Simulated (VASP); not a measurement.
Write the native input for VASP 6.6.1 that does the following.

| Property | Result |
| --- | --- |
| Task | single point |
| Functional | LDA |
| Potentials or basis | VASP PAW LDA potentials, release 64 (Si) |
| Cutoff | 500 eV |
| k mesh | 24 × 24 × 20 |
| Occupations | gaussian, width 0.15 eV |
| Spin | no spin polarisation |
| Dipole correction | no |
| Further INCAR settings | ALGO = Normal; EDIFF = 1e-06; NBANDS = 8 |

The structure of Si lies in POSCAR:

```
Si
1.0
    2.6860563853      0.0000000000      0.0000000000
   -1.3430281927      2.3261930656      0.0000000000
    0.0000000000      0.0000000000      2.4663543900
Si
1
Direct
    0.0000000000      0.0000000000      0.0000000000
```

This isn't the form of Si at room conditions, which is diamond.

This cell differs from its parent crystal: strain +0.025 along x and y, +0.000 along z.

These files were run (other wordings do the same):

INCAR

```
SYSTEM = Si
ALGO     = Normal         ! electronic algorithm
EDIFF    = 1E-6           ! SCF threshold, eV
ENCUT    = 500            ! plane-wave cutoff, eV
GGA      = CA             ! functional
GGA_COMPAT= .False.      
ISIF     = 2              ! what is computed and relaxed
ISMEAR   = 0              ! smearing method
LASPH    = .True.         ! aspherical terms in the spheres
LCHARG   = .True.         ! write CHGCAR
LELF     = .True.         ! ELF
LREAL    = .False.        ! projectors in reciprocal space
LVHAR    = .True.       
LWAVE    = .False.        ! write WAVECAR
NBANDS   = 8              ! bands
NELM     = 120            ! most SCF steps
PREC     = Accurate       ! precision mode
SIGMA    = 0.15           ! smearing width, eV
```

KPOINTS

```
k-points
0
Gamma
  24 24 20
  0 0 0
```

Potentials or basis: VASP PAW LDA potentials, release 64 (Si).

Launch:

```bash
$ cat potpaw_LDA.64/Si/POTCAR > POTCAR
$ mpirun -np 1 vasp_std > vasp.out
```

It gave:

```
Pressure               : -5.5 GPa
Band gap on the k mesh : zero (bands 2 and 3 overlap by 12.08 eV)
```

Caveat: the cell differs from its parent crystal (strain +0.025 along x and y, +0.000 along z); the cell stands under tension.

Run time: 40 s on 1 thread of Intel Xeon 8481C, with other jobs on the host, peak memory 0.17 GiB.
